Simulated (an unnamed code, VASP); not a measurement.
One calculation of Rh, two programs

INCAR

```
SYSTEM = Rh
PREC     = Accurate       ! precision mode
ENCUT    = 520            ! plane-wave cutoff, eV
EDIFF    = 1E-7           ! SCF threshold, eV
ISMEAR   = 0              ! smearing method
SIGMA    = 0.15           ! smearing width, eV
LREAL    = .FALSE.        ! projectors in reciprocal space
LASPH    = .TRUE.         ! aspherical terms in the spheres
NELM     = 100            ! most SCF steps
ALGO     = Fast           ! electronic algorithm
ISIF     = 2              ! what is computed and relaxed
LWAVE    = .FALSE.        ! write WAVECAR
LCHARG   = .TRUE.         ! write CHGCAR
GGA      = PS             ! functional
LELF     = .TRUE.         ! ELF
LVHAR    = .TRUE.       
NBANDS   = 38             ! bands
```

The input KPOINTS:

```
Automatic mesh
0
G
  18 18 6
  0 0 0
```

File POSCAR:

```
Rh
1.0
    2.4302155903      0.0000000000      0.0000000000
   -1.2151077952      2.2747041038      0.0000000000
    0.0000000000      0.0000000000      9.6875371721
Rh
4
Direct
    0.0000000000      0.0000000000      0.0000000000
    0.3333333333      0.6666666667      0.2500000000
    0.0000000000      0.0000000000      0.5000000000
    0.6666666667      0.3333333333      0.7500000000
```

Input for the unnamed code:

```yaml
crystal:
  lattice:
    - [2.4302155903, 0.0, 0.0]
    - [-1.2151077952, 2.2747041038, 0.0]
    - [0.0, 0.0, 9.6875371721]
  atoms:
    - { symbol: Rh, position: [0.0, 0.0, 0.0] }
    - { symbol: Rh, position: [0.3333333333, 0.6666666667, 0.25] }
    - { symbol: Rh, position: [0.0, 0.0, 0.5] }
    - { symbol: Rh, position: [0.6666666667, 0.3333333333, 0.75] }
basis:
  ecutwfc: 420
kpoints:
  mp_grid: { grid: [18, 18, 6] }
hamiltonian:
  xc: pbesol
  pseudopotentials: { kind: paw, paw: { folder: soft_1 } }
scf:
  occupations: { method: gaussian, width: 0.15 }
output:
  forces: true
  stress: true
  eigenvalues: true
```

Change from the starting cell: strain +e along x and -e along y -0.0367, strain +e along z and -e/2 along x and y +0.1100.

Alike in both runs: task single point; functional PBEsol; k mesh 18 × 18 × 6; occupations gaussian, width 0.15 eV; no spin polarisation.

|  | VASP | unnamed code |
| --- | --- | --- |
| version | VASP 6.6.1 | unnamed code |
| potentials or method | VASP PAW PBE potentials, release 64 (Rh_pv) | scalar-relativistic, plane waves, PAW |
| plane-wave cutoff (eV) | 520 | 420 |
| valence electrons in the cell | 60 | 68 |

```tsv
	VASP	unnamed code	unnamed code less VASP
gap on the k mesh at the Fermi level (eV)	none	none	-
pressure (GPa)	15.6	15.7	+0.05
traceless stress, the component that is largest in VASP (GPa)	-42.39	-42.42	-0.030
rms of the force components (eV/Å)	0.037	0.036	-0.0004
```

VASP's potentials were made for PBE, not for PBEsol, and the unnamed code warns of the same on its side. Atom by atom the forces differ by 0.000 eV/Å (rms over components). A gap of «none» marks a metal or a gap that the smearing closes. VASP's potentials hold 60 valence electrons a cell and the unnamed code's 68, so a difference there can come from the potentials and not from the codes.

Time and hardware:

|  | unnamed code | VASP |
| --- | --- | --- |
| wall time | 20 s | not given |
| run on | 2 threads | 1 core |
| processor | Arm Neoverse V1 | AMD EPYC 9R45 (Zen 5) |
| launch command | `dft run input.yaml --threads 2 --pin off --max-ram 4096MiB --backend cpu --events-out ev --progress --plain --runs-dir out` | `mpirun -np 1 vasp_std > vasp.out` |

Each run was timed once on a host shared with other jobs, which can slow it. A time includes anything else that the run computed. The unnamed code was a development build. These times show the scale of the cost.
